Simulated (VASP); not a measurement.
# Ni in VASP: single point with PBE

Aim: the single point of Ni with PBE.

Everything below comes from runs of VASP 6.6.1. Logs are shortened: lines on timing, memory, paths and dates and some standing lists are left out, and cuts for length are marked.

## (1) The cell of the first run

The cell holds a slab with vacuum, 6 atoms: a = 2.488 Å, b = 3.519 Å, c = 22.220 Å, α = 90.00°, β = 90.00°, γ = 90.00°.

## (2) Single point, PBE, collinear spin, ferromagnetic start

File INCAR:

```
SYSTEM = Ni
PREC     = Accurate       ! precision mode
ENCUT    = 520            ! plane-wave cutoff, eV
EDIFF    = 1E-6           ! SCF threshold, eV
ISMEAR   = -1             ! smearing method
SIGMA    = 0.05           ! smearing width, eV
LREAL    = .False.        ! projectors in reciprocal space
LASPH    = .True.         ! aspherical terms in the spheres
NELM     = 150            ! most SCF steps
ALGO     = Normal         ! electronic algorithm
ISIF     = 2              ! what is computed and relaxed
LWAVE    = .False.        ! write WAVECAR
LCHARG   = .False.        ! write CHGCAR
ISPIN    = 2              ! spin polarisation
MAGMOM   = 1 1 1 1 1 1    ! initial moments
LORBIT   = 11             ! projections on sites
LMAXMIX  = 4              ! l up to which the mixer works
LDIPOL   = .True.       
IDIPOL   = 3            
DIPOL    = 0.5 0.5 0.500
GGA      = PE             ! functional
NBANDS   = 43             ! bands
KPAR     = 4
```

File KPOINTS:

```
regular mesh
0
Gamma
  15 10 1
  0 0 0
```

File POSCAR:

```
Ni
1.0
    2.4880369585      0.0000000000      0.0000000000
    0.0000000000      3.5186156104      0.0000000000
    0.0000000000      0.0000000000     22.2201000000
Ni
6
Direct
    0.2500000000      0.2500000000      0.3600345544
    0.7500000000      0.7500000000      0.4160207326
    0.2500000000      0.2500000000      0.4720069109
    0.7500000000      0.7500000000      0.5279930891
    0.2500000000      0.2500000000      0.5839792674
    0.7500000000      0.7500000000      0.6399654456
```

Potentials or basis: VASP PAW PBE potentials, release 64 (Ni).

Started as:

```bash
> cat potpaw_PBE.64/Ni/POTCAR > POTCAR
> mpirun -np 4 vasp_std > vasp.out
```

OUTCAR:

```text
SYSTEM = Ni
   PREC = Accurate
   ENCUT = 520
   EDIFF = 1E-6
   ISMEAR = -1
   LREAL = .False.
   LASPH = .True.
   NELM = 150
   ISIF = 2
   ISPIN = 2
   LORBIT = 11
   GGA = PE

 ion  position               nearest neighbor table
   1  0.250  0.250  0.360-   2 2.49   2 2.49   2 2.49   2 2.49   3 2.49
   2  0.750  0.750  0.416-   1 2.49   1 2.49   1 2.49   1 2.49   4 2.49   3 2.49   3 2.49   3 2.49
                             3 2.49
   3  0.250  0.250  0.472-   4 2.49   4 2.49   4 2.49   4 2.49   5 2.49   1 2.49   2 2.49   2 2.49
                             2 2.49   2 2.49
   4  0.750  0.750  0.528-   3 2.49   3 2.49   3 2.49   3 2.49   6 2.49   2 2.49   5 2.49   5 2.49
                             5 2.49   5 2.49
   5  0.250  0.250  0.584-   6 2.49   6 2.49   6 2.49   6 2.49   3 2.49   4 2.49   4 2.49   4 2.49
                             4 2.49
   6  0.750  0.750  0.640-   5 2.49   5 2.49   5 2.49   5 2.49   4 2.49

  LATTYP: Found a simple orthorhombic cell.
 ALAT       =     2.4880369585
 B/A-ratio  =     1.4142135624
 C/A-ratio  =     8.9307756961

  Lattice vectors:

 A1 = (   2.4880369585,   0.0000000000,   0.0000000000)
 A2 = (   0.0000000000,   3.5186156104,   0.0000000000)
 A3 = (   0.0000000000,   0.0000000000,  22.2201000000)

Analysis of symmetry for initial positions (statically):
=====================================================================
 Subroutine PRICEL returns:
 Original cell was already a primitive cell.

 Routine SETGRP: Setting up the symmetry group for a
 simple orthorhombic supercell.

 Subroutine GETGRP returns: Found  8 space group operations
 (whereof  2 operations were pure point group operations)
 out of a pool of  8 trial point group operations.

The static configuration has the point symmetry S_2 .
 The point group associated with its full space group is D_2h.

Analysis of symmetry for dynamics (positions and initial velocities):
=====================================================================
 Subroutine PRICEL returns:
 Original cell was already a primitive cell.

 Routine SETGRP: Setting up the symmetry group for a
 simple orthorhombic supercell.

 Subroutine GETGRP returns: Found  8 space group operations
 (whereof  2 operations were pure point group operations)
 out of a pool of  8 trial point group operations.

The dynamic configuration has the point symmetry S_2 .
 The point group associated with its full space group is D_2h.

Analysis of structural, dynamic, and magnetic symmetry:
=====================================================================
 Subroutine PRICEL returns:
 Original cell was already a primitive cell.

 Routine SETGRP: Setting up the symmetry group for a
 simple orthorhombic supercell.

 Subroutine GETGRP returns: Found  8 space group operations
 (whereof  2 operations were pure point group operations)
 out of a pool of  8 trial point group operations.

The overall configuration has the point symmetry S_2 .
 The point group associated with its full space group is D_2h.

 Subroutine INISYM returns: Found  8 space group operations
 (whereof  2 operations are pure point group operations),
 and found     1 'primitive' translations

----------------------------------------------------------------------------------------

                                     Primitive cell

  volume of cell :     194.5247

  direct lattice vectors                    reciprocal lattice vectors
     2.488036958  0.000000000  0.000000000     0.401923290  0.000000000  0.000000000
     0.000000000  3.518615610  0.000000000     0.000000000  0.284202684  0.000000000
     0.000000000  0.000000000 22.220100000     0.000000000  0.000000000  0.045004298

  length of vectors
     2.488036958  3.518615610 22.220100000     0.401923290  0.284202684  0.045004298

  position of ions in fractional coordinates (direct lattice)
     0.250000000  0.250000000  0.360034554
     0.750000000  0.750000000  0.416020733
     0.250000000  0.250000000  0.472006911
     0.750000000  0.750000000  0.527993089
     0.250000000  0.250000000  0.583979267
     0.750000000  0.750000000  0.639965446

  ion indices of the primitive-cell ions
   primitive index   ion index
                 1           1
                 2           2
                 3           3
                 4           4
                 5           5
                 6           6

----------------------------------------------------------------------------------------

 KPOINTS: regular mesh

Automatic generation of k-mesh.
 Grid dimensions read from file:
 generate k-points for:   15   10    1

 Generating k-lattice:

  Cartesian coordinates                     Fractional coordinates (reciprocal lattice)
     0.026794886  0.000000000  0.000000000     0.066666667  0.000000000  0.000000000
     0.000000000  0.028420268  0.000000000     0.000000000  0.100000000  0.000000000
     0.000000000  0.000000000  0.045004298     0.000000000  0.000000000  1.000000000

  Length of vectors
     0.026794886  0.028420268  0.045004298

  Shift w.r.t. Gamma in fractional coordinates (k-lattice)
     0.000000000  0.000000000  0.000000000

 Subroutine IBZKPT returns following result:
 ===========================================

 Found     48 irreducible k-points:

 Following reciprocal coordinates:
            Coordinates               Weight
  0.000000  0.000000  0.000000      1.000000
  0.066667  0.000000  0.000000      2.000000
  0.133333  0.000000  0.000000      2.000000
  0.200000  0.000000  0.000000      2.000000
  0.266667  0.000000  0.000000      2.000000
  0.333333  0.000000  0.000000      2.000000
[... 16 lines left out ...]
  0.400000  0.200000  0.000000      4.000000
  0.466667  0.200000  0.000000      4.000000
 [... further k-points ...]
   k-points           NKPTS =     48   k-points in BZ     NKDIM =     48   number of bands    NBANDS=     43
   number of dos      NEDOS =    301   number of ions     NIONS =      6
   total plane-waves  NPLWV =  94080
   dimension x,y,z NGX =    20 NGY =   28 NGZ =  168
   dimension x,y,z NGXF=    40 NGYF=   56 NGZF=  336
   ions per type =               6
   NGX,Y,Z   is equivalent  to a cutoff of  13.36, 13.23, 12.57 a.u.
   NGXF,Y,Z  is equivalent  to a cutoff of  26.73, 26.46, 25.14 a.u.
 SYSTEM =  Ni
   PREC   = accura    normal or accurate (medium, high low for compatibility)
   ISTART =      0    job   : 0-new  1-cont  2-samecut
   ICHARG =      2    charge: 1-file 2-atom 10-const
   ISPIN  =      2    spin polarized calculation?
   LNONCOLLINEAR =      F non collinear calculations
   LSORBIT =      F    spin-orbit coupling
   LASPH  =      T    aspherical Exc in radial PAW
   ENCUT  =  520.0 eV  38.22 Ry    6.18 a.u.   4.63  6.54 41.31*2*pi/ulx,y,z
   NELM   =    150;   NELMIN=  2; NELMDL= -5     # of ELM steps
   EDIFF  = 0.1E-05   stopping-criterion for ELM
   LREAL  =      F    real-space projection
[... 7 lines left out ...]
   TEBEG  =    0.0;   TEEND  =   0.0 temperature during run
   PSTRESS=    0.0 pullay stress
   NELECT =      60.0000    total number of electrons
   NUPDOWN=      -1.0000    fix difference up-down
   EMIN   =  10.00;   EMAX   =-10.00  energy-range for DOS
   EFERMI =   0.00;   METHOD = LEGACY
   ISMEAR =    -1;   SIGMA  =   0.05  broadening in eV -4-tet -1-fermi 0-gaus
   EFERMI_NEDOS =   21; number of points for ismear=-14 and -15
   IALGO  =     38    algorithm
   IMIX   =      4    mixing-type and parameters
     AMIX     =   0.40;   BMIX     =  1.00
     AMIX_MAG =   1.60;   BMIX_MAG =  1.00
  volume/ion in A,a.u.               =      32.42       218.79
  Fermi-wavevector in a.u.,A,eV,Ry     =   1.106115  2.090255 16.646603  1.223491
  Thomas-Fermi vector in A             =   2.242612
   LORBIT       =     11    0 simple, 1 ext, 2 COOP (PROOUT), +10 PAW based schemes
   GGA     = PE    functional components
   LHFCALC =     F    Hartree Fock is set to
   AEXX    =    0.0000 exact exchange contribution
   IVDW    =     0    specifies the selected vdW correction
   LEPSILON=     F    determine dielectric tensor
   LRPA    =     F    only Hartree local field effects (RPA)
 spin polarized calculation
  energy-cutoff  :      520.00
  volume of cell :      194.52
 maximum number of plane-waves:      5287
 NGX is ok and might be reduce to    20

 number of electron      59.9999958 magnetization       4.0622492

 dipolmoment           0.000000      0.000000     -0.000000 electrons x Angstroem

 Free energy of the ion-electron system (eV)
  ---------------------------------------------------
  ext. energy  EPLUGINS =         0.00000000
  ---------------------------------------------------
  free energy    TOTEN  =       -30.31667374 eV

  energy without entropy =      -30.21816225  energy(sigma->0) =      -30.26741800

 E-fermi :   0.2532     XC(G=0):  -5.4009

 val. band max:        0.2515436104   @ k =   0.2000   0.3000   0.0000
 cond. band min:       0.2535250675   @ k =   0.4667   0.2000   0.0000
 fundamental gap:      0.0019814571
 Fermi energy:         0.2531553116

 spin component 1

 k-point     1 :       0.0000    0.0000    0.0000
  band No.  band energies     occupation
      1      -8.1596      1.00000
      2      -6.5545      1.00000
      3      -4.6046      1.00000
      4      -4.0996      1.00000
      5      -3.7724      1.00000
      6      -3.4971      1.00000
[... 34 lines left out ...]
     41       6.1051      0.00000
     42       7.9981      0.00000
[... 994 lines left out ...]
      2      -3.9817      1.00000
      3      -3.8765      1.00000
      4      -3.8132      1.00000
      5      -3.5961      1.00000
      6      -3.5915      1.00000
[... 34 lines left out ...]
     41       9.4487      0.00000
     42       9.6644      0.00000

 [... further k-points ...]

 spin component 2

 k-point     1 :       0.0000    0.0000    0.0000
  band No.  band energies     occupation
      1      -8.1932      1.00000
      2      -6.5748      1.00000
      3      -4.5273      1.00000
      4      -3.7178      1.00000
      5      -3.1486      1.00000
      6      -2.9682      1.00000
[... 34 lines left out ...]
     41       6.2355      0.00000
     42       8.0184      0.00000
[... 994 lines left out ...]
      2      -3.6390      1.00000
      3      -3.5134      1.00000
      4      -3.3932      1.00000
      5      -2.9968      1.00000
      6      -2.9923      1.00000
[... 34 lines left out ...]
     41       9.5040      0.00000
     42       9.8786      0.00000

 [... further k-points ...]

 [bands above 42 left out]

------------------------ aborting loop because EDIFF is reached ----------------------------------------

 vacuum level on the upper side and lower side of the slab       (xc-potential included)        -0.001        -0.001

  FORCE on cell =-STRESS in cart. coord.  units (eV):
  Direction    XX          YY          ZZ          XY          YZ          ZX
  --------------------------------------------------------------------------------------
  -------------------------------------------------------------------------------------
  Total       -2.6392808     -3.0465854     -2.1797948      0.0000000      0.0000000      0.0000000
  in kB      -21.7380970    -25.0928090    -17.9535997      0.0000000      0.0000000      0.0000000
  external PRESSURE =     -21.5948353 kB  Pullay stress =       0.0000000 kB

 VOLUME and BASIS-vectors are now :
 -----------------------------------------------------------------------------
  energy-cutoff  :      520.00
  volume of cell :      194.52
      direct lattice vectors                 reciprocal lattice vectors
     2.488036958  0.000000000  0.000000000     0.401923290  0.000000000  0.000000000
     0.000000000  3.518615610  0.000000000     0.000000000  0.284202684  0.000000000
     0.000000000  0.000000000 22.220100000     0.000000000  0.000000000  0.045004298

 POSITION                                       TOTAL-FORCE (eV/Angst)
 -----------------------------------------------------------------------------------
      0.62201      0.87965      8.00000         0.000000      0.000000      0.649081
      1.86603      2.63896      9.24402         0.000000     -0.000000     -0.404940
      0.62201      0.87965     10.48804        -0.000000      0.000000     -0.286304
      1.86603      2.63896     11.73206         0.000000      0.000000      0.286304
      0.62201      0.87965     12.97608         0.000000     -0.000000      0.404940
      1.86603      2.63896     14.22010         0.000000      0.000000     -0.649081
 -----------------------------------------------------------------------------------
    total drift:                               -0.000000      0.000000      0.000000

  FREE ENERGIE OF THE ION-ELECTRON SYSTEM (eV)
  ---------------------------------------------------
  free  energy   TOTEN  =       -30.3166737433 eV

  energy  without entropy=      -30.2181622547  energy(sigma->0) =      -30.26741800

 vacuum level on the upper side and lower side of the slab         4.692         4.692

 total charge

# of ion       s       p       d       tot
------------------------------------------
    1        0.461   0.292   8.323   9.076
    2        0.490   0.466   8.301   9.257
    3        0.495   0.491   8.317   9.304
    4        0.495   0.491   8.317   9.304
    5        0.490   0.466   8.301   9.257
    6        0.461   0.292   8.323   9.076
--------------------------------------------------
tot          2.893   2.498  49.882  55.274

 magnetization (x)

# of ion       s       p       d       tot
------------------------------------------
    1       -0.001  -0.018   0.792   0.774
    2       -0.008  -0.026   0.686   0.652
    3       -0.007  -0.025   0.680   0.648
    4       -0.007  -0.025   0.680   0.648
    5       -0.008  -0.026   0.686   0.652
    6       -0.001  -0.018   0.792   0.774
--------------------------------------------------
tot         -0.031  -0.137   4.315   4.147
```

Wall time 10 min (4 MPI ranks of Intel Xeon Platinum 8259CL at 2.50GHz (Skylake/Cascade Lake), shared host); peak memory 0.73 GiB.

What came out:

| Quantity | Value |
| --- | --- |
| Free energy | -30.3167 eV |
| Largest force | 0.649 eV/Å |
| Net moment | 4.06 μB per cell |
| Site moments | Ni +0.77, +0.65 (each value once) μB |
| Valence electrons inside the program's atomic spheres | Ni 9.08, 9.26, 9.30 (each value once) |

Forces on the atoms (eV/Å):
```
Ni   0.000  0.000  0.649
Ni   0.000  0.000 -0.405
Ni   0.000  0.000 -0.286
Ni   0.000  0.000  0.286
Ni   0.000  0.000  0.405
Ni   0.000  0.000 -0.649
```
